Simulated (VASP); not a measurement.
# Zr2CuSb3 in VASP: single point with r2SCAN

Aim: the single point of Zr2CuSb3 with r2SCAN.

All numbers are computed with VASP 6.6.1; they aren't measurements. Logs are shortened: lines on timing, memory, paths and dates and some standing lists are left out, and cuts for length are marked.

## (1) The cell of the first run

The cell holds a slab with vacuum, 6 atoms: a = 3.823 Å, b = 3.989 Å, c = 18.311 Å, α = 90.00°, β = 90.00°, γ = 89.49°.

## (2) Single point, r2SCAN

Input file POSCAR:

```
Zr2CuSb3
1.0
   -3.8229910000      0.0000000000      0.0000000000
   -0.0354310000      3.9883550000      0.0000000000
    0.0000000000      0.0000000000    -18.3106550000
Cu Zr Sb
1 2 3
Direct
    0.9470080000      0.9779230000      0.5961450000
    0.4594810000      0.9875430000      0.7192310000
    0.0482510000      0.4848750000      0.9324580000
    0.4912480000      0.4910260000      0.5927890000
    0.4515760000      0.0048770000      0.8880650000
    0.9553870000      0.5123130000      0.7613250000
```

Input file INCAR.step1:

```
SYSTEM = Zr2CuSb3
ALGO     = Normal         ! electronic algorithm
EDIFF    = 1E-5           ! SCF threshold, eV
ENCUT    = 580            ! plane-wave cutoff, eV
GGA      = PE             ! functional
GGA_COMPAT= .False.      
ISMEAR   = -1             ! smearing method
LASPH    = .True.         ! aspherical terms in the spheres
LCHARG   = .False.        ! write CHGCAR
LREAL    = .False.        ! projectors in reciprocal space
LWAVE    = .True.         ! write WAVECAR
NBANDS   = 34             ! bands
NELM     = 120            ! most SCF steps
NELMDL   = -8           
PREC     = Accurate       ! precision mode
SIGMA    = 0.1            ! smearing width, eV
```

Input file INCAR.step2:

```
SYSTEM = Zr2CuSb3
ALGO     = Normal         ! electronic algorithm
EDIFF    = 1E-6           ! SCF threshold, eV
ENCUT    = 580            ! plane-wave cutoff, eV
GGA_COMPAT= .False.      
ISIF     = 2              ! what is computed and relaxed
ISMEAR   = -1             ! smearing method
ISTART   = 1            
LASPH    = .True.         ! aspherical terms in the spheres
LCHARG   = .False.        ! write CHGCAR
LMIXTAU  = .True.       
LREAL    = .False.        ! projectors in reciprocal space
LWAVE    = .False.        ! write WAVECAR
METAGGA  = R2SCAN         ! meta-GGA
NBANDS   = 34             ! bands
NELM     = 120            ! most SCF steps
PREC     = Accurate       ! precision mode
SIGMA    = 0.1            ! smearing width, eV
```

Input file KPOINTS:

```
Automatic mesh
0
Gamma
  5 5 1
  0.5 0 0
```

Potentials or basis: VASP PAW PBE potentials, release 64 (Cu, Zr_sv, Sb).

Started as:

```bash
$ cat potpaw_PBE.64/Cu/POTCAR potpaw_PBE.64/Zr_sv/POTCAR potpaw_PBE.64/Sb/POTCAR > POTCAR
$ cp INCAR.step1 INCAR
$ mpirun -np 1 vasp_std > vasp.out
$ cp INCAR.step2 INCAR
$ mpirun -np 1 vasp_std > vasp.out
```

OUTCAR:

```text
SYSTEM = Zr2CuSb3
   EDIFF = 1E-6
   ENCUT = 580
   ISIF = 2
   ISMEAR = -1
   ISTART = 1
   LASPH = .True.
   LREAL = .False.
   METAGGA = R2SCAN
   NELM = 120
   PREC = Accurate

 ion  position               nearest neighbor table
   1  0.947  0.978  0.596-   4 2.62   4 2.68   4 2.83   2 2.92   4 2.93   2 2.99
   2  0.459  0.988  0.719-   6 2.78   6 2.82   1 2.92   6 2.94   6 2.94   1 2.99   4 3.05   4 3.07
                             5 3.09
   3  0.048  0.485  0.932-   5 2.58   5 2.72   5 3.10   6 3.16   5 3.18
   4  0.491  0.491  0.593-   1 2.62   1 2.68   1 2.83   1 2.93   2 3.05   2 3.07   6 3.56   6 3.70

   5  0.452  0.005  0.888-   3 2.58   3 2.72   2 3.09   3 3.10   3 3.18   6 3.59   6 3.59   6 3.61
                             6 3.64
   6  0.955  0.512  0.761-   2 2.78   2 2.82   2 2.94   2 2.94   3 3.16   4 3.56   5 3.59   5 3.59
                             5 3.61   5 3.64   4 3.70

  LATTYP: Found a simple monoclinic cell.
 ALAT       =     3.8229910000
 B/A-ratio  =     4.7896149899
 C/A-ratio  =     1.0432963024
 COS(beta)  =    -0.0088832619

  Lattice vectors:

 A1 = (  -3.8229910000,   0.0000000000,   0.0000000000)
 A2 = (   0.0000000000,   0.0000000000, -18.3106550000)
 A3 = (   0.0354310000,  -3.9883550000,   0.0000000000)

Analysis of symmetry for initial positions (statically):
=====================================================================
 Subroutine PRICEL returns:
 Original cell was already a primitive cell.

 Routine SETGRP: Setting up the symmetry group for a
 simple monoclinic supercell.

 Subroutine GETGRP returns: Found  1 space group operations
 (whereof  1 operations were pure point group operations)
 out of a pool of  4 trial point group operations.

The static configuration has the point symmetry C_1 .

Analysis of symmetry for dynamics (positions and initial velocities):
=====================================================================
 Subroutine PRICEL returns:
 Original cell was already a primitive cell.

 Routine SETGRP: Setting up the symmetry group for a
 simple monoclinic supercell.

 Subroutine GETGRP returns: Found  1 space group operations
 (whereof  1 operations were pure point group operations)
 out of a pool of  4 trial point group operations.

The dynamic configuration has the point symmetry C_1 .

 Subroutine INISYM returns: Found  1 space group operations
 (whereof  1 operations are pure point group operations),
 and found     1 'primitive' translations

----------------------------------------------------------------------------------------

                                     Primitive cell

  volume of cell :     279.1907

  direct lattice vectors                    reciprocal lattice vectors
    -3.822991000  0.000000000  0.000000000    -0.261575295 -0.002323734  0.000000000
    -0.035431000  3.988355000  0.000000000     0.000000000  0.250729938  0.000000000
     0.000000000  0.000000000-18.310655000     0.000000000  0.000000000 -0.054613011

  length of vectors
     3.822991000  3.988512375 18.310655000     0.261585617  0.250729938  0.054613011

  position of ions in fractional coordinates (direct lattice)
     0.947008000  0.977923000  0.596145000
     0.459481000  0.987543000  0.719231000
     0.048251000  0.484875000  0.932458000
     0.491248000  0.491026000  0.592789000
     0.451576000  0.004877000  0.888065000
     0.955387000  0.512313000  0.761325000

  ion indices of the primitive-cell ions
   primitive index   ion index
                 1           1
                 2           2
                 3           3
                 4           4
                 5           5
                 6           6

----------------------------------------------------------------------------------------

 KPOINTS: Automatic mesh

Automatic generation of k-mesh.
 Grid dimensions read from file:
 generate k-points for:    5    5    1

 Generating k-lattice:

  Cartesian coordinates                     Fractional coordinates (reciprocal lattice)
    -0.052315059 -0.000464747  0.000000000     0.200000000  0.000000000  0.000000000
     0.000000000  0.050145988  0.000000000     0.000000000  0.200000000  0.000000000
     0.000000000  0.000000000 -0.054613011     0.000000000  0.000000000  1.000000000

  Length of vectors
     0.052317123  0.050145988  0.054613011

  Shift w.r.t. Gamma in fractional coordinates (k-lattice)
     0.500000000  0.000000000  0.000000000

 Subroutine IBZKPT returns following result:
 ===========================================

 Found     13 irreducible k-points:

 Following reciprocal coordinates:
            Coordinates               Weight
  0.100000  0.000000  0.000000      2.000000
  0.300000  0.000000  0.000000      2.000000
  0.500000  0.000000  0.000000      1.000000
  0.100000  0.200000  0.000000      2.000000
  0.300000  0.200000  0.000000      2.000000
  0.500000  0.200000  0.000000      2.000000
 -0.300000  0.200000  0.000000      2.000000
 -0.100000  0.200000  0.000000      2.000000
  0.100000  0.400000  0.000000      2.000000
  0.300000  0.400000  0.000000      2.000000
  0.500000  0.400000  0.000000      2.000000
 -0.300000  0.400000  0.000000      2.000000
 -0.100000  0.400000  0.000000      2.000000
   k-points           NKPTS =     13   k-points in BZ     NKDIM =     13   number of bands    NBANDS=     34
   number of dos      NEDOS =    301   number of ions     NIONS =      6
   total plane-waves  NPLWV = 138240
   dimension x,y,z NGX =    30 NGY =   32 NGZ =  144
   dimension x,y,z NGXF=    60 NGYF=   64 NGZF=  288
   ions per type =               1   2   3
   NGX,Y,Z   is equivalent  to a cutoff of  13.05, 13.34, 13.07 a.u.
   NGXF,Y,Z  is equivalent  to a cutoff of  26.09, 26.68, 26.15 a.u.
 SYSTEM =  Zr2CuSb3
   PREC   = accura    normal or accurate (medium, high low for compatibility)
   ISTART =      1    job   : 0-new  1-cont  2-samecut
   ICHARG =      0    charge: 1-file 2-atom 10-const
   ISPIN  =      1    spin polarized calculation?
   LNONCOLLINEAR =      F non collinear calculations
   LSORBIT =      F    spin-orbit coupling
   LASPH  =      T    aspherical Exc in radial PAW
   ENCUT  =  580.0 eV  42.63 Ry    6.53 a.u.   7.51  7.83 35.96*2*pi/ulx,y,z
   NELM   =    120;   NELMIN=  2; NELMDL=  0     # of ELM steps
   EDIFF  = 0.1E-05   stopping-criterion for ELM
   LREAL  =      F    real-space projection
   EDIFFG = 0.1E-04   stopping-criterion for IOM
   NSW    =      0    number of steps for IOM
   IBRION =     -1    ionic relax: 0-MD 1-quasi-New 2-CG
   NFREE  =      0    steps in history (QN), initial steepest desc. (CG)
   ISIF   =      2    stress and relaxation
   ISYM   =      2    0-nonsym 1-usesym 2-fastsym
   POTIM  = 0.5000    time-step for ionic-motion
   TEBEG  =    0.0;   TEEND  =   0.0 temperature during run
   PSTRESS=    0.0 pullay stress
   NELECT =      50.0000    total number of electrons
   NUPDOWN=      -1.0000    fix difference up-down
   EMIN   =  10.00;   EMAX   =-10.00  energy-range for DOS
   EFERMI =   0.00;   METHOD = LEGACY
   ISMEAR =    -1;   SIGMA  =   0.10  broadening in eV -4-tet -1-fermi 0-gaus
   EFERMI_NEDOS =   21; number of points for ismear=-14 and -15
   IALGO  =     38    algorithm
   IMIX   =      4    mixing-type and parameters
     AMIX     =   0.40;   BMIX     =  1.00
     AMIX_MAG =   1.60;   BMIX_MAG =  1.00
  volume/ion in A,a.u.               =      46.53       314.01
  Fermi-wavevector in a.u.,A,eV,Ry     =   0.922779  1.743800 11.585655  0.851522
  Thomas-Fermi vector in A             =   2.048344
   LORBIT       =      0    0 simple, 1 ext, 2 COOP (PROOUT), +10 PAW based schemes
   METAGGA = R2SCAN    functional components
   LHFCALC =     F    Hartree Fock is set to
   AEXX    =    0.0000 exact exchange contribution
   IVDW    =     0    specifies the selected vdW correction
   LEPSILON=     F    determine dielectric tensor
   LRPA    =     F    only Hartree local field effects (RPA)
 non-spin polarized calculation
  energy-cutoff  :      580.00
  volume of cell :      279.19
 maximum number of plane-waves:      8899
   NGX = 15   NGY = 15   NGZ = 71

 number of electron      49.9999996 magnetization

 Free energy of the ion-electron system (eV)
  ---------------------------------------------------
  ext. energy  EPLUGINS =         0.00000000
  ---------------------------------------------------
  free energy    TOTEN  =      -133.51167352 eV

  energy without entropy =     -133.40430581  energy(sigma->0) =     -133.45798967

 E-fermi :   2.2438     XC(G=0):  -6.3236

 val. band max:        2.2023438888   @ k =   0.3000   0.0000   0.0000
 cond. band min:       2.2587837863   @ k =   0.1000   0.2000   0.0000
 fundamental gap:      0.0564398975
 Fermi energy:         2.2438186875

 k-point     1 :       0.1000    0.0000    0.0000
  band No.  band energies     occupation
      1     -49.2440      2.00000
      2     -48.5673      2.00000
      3     -26.7123      2.00000
      4     -26.5911      2.00000
      5     -26.5327      2.00000
      6     -25.9853      2.00000
[... 26 lines left out ...]
     33       5.2522      0.00000
     34       5.3202      0.00000

 k-point     2 :       0.3000    0.0000    0.0000
  band No.  band energies     occupation
      1     -49.2407      2.00000
      2     -48.5639      2.00000
      3     -26.7111      2.00000
      4     -26.5981      2.00000
      5     -26.5757      2.00000
      6     -26.0049      2.00000
[... 26 lines left out ...]
     33       4.9766      0.00000
     34       6.4860      0.00000

 k-point     3 :       0.5000    0.0000    0.0000
  band No.  band energies     occupation
      1     -49.2387      2.00000
      2     -48.5618      2.00000
      3     -26.7137      2.00000
      4     -26.6287      2.00000
      5     -26.5721      2.00000
      6     -26.0467      2.00000
[... 26 lines left out ...]
     33       5.6952      0.00000
     34       5.8788      0.00000
[... 297 lines left out ...]
 k-point    12 :      -0.3000    0.4000    0.0000
  band No.  band energies     occupation
      1     -49.2365      2.00000
      2     -48.5603      2.00000
      3     -26.7037      2.00000
      4     -26.6625      2.00000
      5     -26.5793      2.00000
      6     -25.9900      2.00000
[... 26 lines left out ...]
     33       5.3212      0.00000
     34       5.9979      0.00000

 k-point    13 :      -0.1000    0.4000    0.0000
  band No.  band energies     occupation
      1     -49.2399      2.00000
      2     -48.5640      2.00000
      3     -26.7076      2.00000
      4     -26.6741      2.00000
      5     -26.5207      2.00000
      6     -25.9928      2.00000
[... 26 lines left out ...]
     33       5.5080      0.00000
     34       5.9470      0.00000

------------------------ aborting loop because EDIFF is reached ----------------------------------------

  FORCE on cell =-STRESS in cart. coord.  units (eV):
  Direction    XX          YY          ZZ          XY          YZ          ZX
  --------------------------------------------------------------------------------------
  -------------------------------------------------------------------------------------
  Total        3.9361534      3.7629174     -0.3194683      1.6555460     -0.4512782     -2.9955247
  in kB       22.5882008     21.5940602     -1.8333163      9.5005962     -2.5897269    -17.1902632
  external PRESSURE =      14.1163149 kB  Pullay stress =       0.0000000 kB

 VOLUME and BASIS-vectors are now :
 -----------------------------------------------------------------------------
  energy-cutoff  :      580.00
  volume of cell :      279.19
      direct lattice vectors                 reciprocal lattice vectors
    -3.822991000  0.000000000  0.000000000    -0.261575295 -0.002323734  0.000000000
    -0.035431000  3.988355000  0.000000000     0.000000000  0.250729938  0.000000000
     0.000000000  0.000000000-18.310655000     0.000000000  0.000000000 -0.054613011

 POSITION                                       TOTAL-FORCE (eV/Angst)
 -----------------------------------------------------------------------------------
     -3.65505      3.90030    -10.91581        -0.420527      0.120118     -0.178713
     -1.79158      3.93867    -13.16959         0.203817      1.015176      1.027693
     -0.20164      1.93385    -17.07392         3.086497      1.188775      0.339211
     -1.89543      1.95839    -10.85435         0.389933     -0.139991      0.106956
     -1.72654      0.01945    -16.26105        -2.848046     -1.113772     -0.072994
     -3.67059      2.04329    -13.94036        -0.411674     -1.070306     -1.222153
 -----------------------------------------------------------------------------------
    total drift:                                0.008422      0.009015     -0.003253

  FREE ENERGIE OF THE ION-ELECTRON SYSTEM (eV)
  ---------------------------------------------------
  free  energy   TOTEN  =      -133.5116735196 eV

  energy  without entropy=     -133.4043058125  energy(sigma->0) =     -133.45798967
```

Run time: 14 min. Hardware: 1 thread of Intel Xeon Platinum 8375C at 2.90GHz (Ice Lake), shared host; peak memory 0.45 GiB.

Results:

```
Free energy            : -133.5117 eV
Largest force          : 3.325 eV/Å
Band gap on the k mesh : zero (bands 25 and 26 overlap by 1.39 eV)
```

Forces on the atoms (eV/Å):
```
Cu  -0.421  0.120 -0.179
Zr   0.204  1.015  1.028
Zr   3.086  1.189  0.339
Sb   0.390 -0.140  0.107
Sb  -2.848 -1.114 -0.073
Sb  -0.412 -1.070 -1.222
```

Caveat: there is no dipole correction, which matters where the two faces differ; the PAW data sets were made with another functional, which shifts forces and pressure a little; spin-orbit coupling is left out, which moves the levels of the heavy elements.

The gap in the log of VASP goes by the Fermi energy; the results here count the filled bands.